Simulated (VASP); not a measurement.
**Be: single point with PBEsol**

The system is Be.

```
Be
1.0
     2.25406    0.00000    0.00000
    -1.12703    1.95208    0.00000
     0.00000    0.00000    3.56082
Be
2
Direct
  0.33333 0.66667 0.25000
  0.66667 0.33333 0.75000
```

* Program: VASP 6.6.1
* Task: single point
* Functional: PBEsol
* Potentials or basis: VASP PAW PBE potentials, release 64 (Be)
* Cutoff: 520 eV
* k mesh: 25 × 25 × 14
* Occupations: fermi-dirac, width 0.05 eV
* Spin: no spin polarisation
* Dipole correction: no
* Further INCAR settings: ALGO = Normal; EDIFF = 1e-06; NBANDS = 9

The pressure is 0.4 GPa and the band gap on the k mesh is zero (bands 2 and 3 overlap by 1.79 eV).

Levels at points of the mesh, in eV from the Fermi level:
| k point | band 1 | band 2 | band 3 | band 4 | band 5 |
| --- | --- | --- | --- | --- | --- |
| (0.00, 0.00, 0.00) | -11.50 | -4.63 | 0.99 | 16.07 | 16.07 |
| (0.00, 0.00, 0.50) | -9.35 | -9.35 | 10.58 | 10.58 | 17.72 |

Wall time 28 s on 1 thread of Intel(R) Xeon(R) Platinum 8488C (Sapphire Rapids), with other jobs on the host, peak memory 0.17 GiB.

Caveat: the PAW data sets were made with another functional, which shifts forces and pressure a little.
